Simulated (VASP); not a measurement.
SiC: single point with HSE06

**The experiment to reproduce.**

From “Insight into the structural, elastic and electronic properties of a new orthorhombic 6O-SiC polytype”, 2020, pmc:7200658, for a bulk crystal of SiC: band gap 2.4 eV (indirect).

Crystal: SiC.

```
CELL_PARAMETERS angstrom
0.00000 2.17465 2.17465
2.17465 0.00000 2.17465
2.17465 2.17465 0.00000
ATOMIC_POSITIONS crystal
Si 0.00000 0.00000 0.00000
C 0.25000 0.25000 0.25000
```

```yaml
Program: VASP 6.6.1
Task: single point
Functional: HSE06
Potentials_or_basis: VASP PAW PBE potentials, release 64 (Si, C)
Cutoff: 520 eV
k_mesh: 6 × 6 × 6
Occupations: fermi-dirac, width 0.02 eV
Spin: no spin polarisation
Dipole_correction: no
Grid_for_exact_exchange_PRECFOCK: Normal
Further_INCAR_settings: ALGO = Normal; EDIFF = 1e-06; NBANDS = 11
Share_of_exact_exchange: 0.25
Screening_parameter: 0.2079 1/Å
```

```json
{
 "Pressure": "-0.4 GPa",
 "Band gap on the k mesh": "2.23 eV (least direct gap 5.74 eV)"
}
```

Levels at points of the mesh, in eV from the valence-band top:
```
           k point  band 2  band 3  band 4  band 5  band 6  band 7
(0.00, 0.00, 0.00)    0.00    0.00    0.00    7.61    8.63    8.63
(0.50, 0.00, 0.00)   -9.39   -1.16   -1.16    6.69    8.50    8.50
(0.50, 0.50, 0.00)   -8.56   -3.51   -3.51    2.23    5.39   16.01
```

Wall time 4.6 min on 1 thread of Intel(R) Xeon(R) Platinum 8259CL CPU @ 2.50GHz (Skylake/Cascade Lake), with other jobs on the host, peak memory 0.24 GiB.

Against the measured gap of SiC, 2.4 eV (indirect; quoted in “Insight into the structural, elastic and electronic properties of a new orthorhombic 6O-SiC polytype”, 2020, pmc:7200658), the calculated 2.23 eV is off by -0.17 eV. The value is that of HSE06 on a finite k mesh, which can miss the band edges, without temperature or zero-point motion.

Caveat: the PAW data sets were made with another functional, which shifts forces and pressure a little.
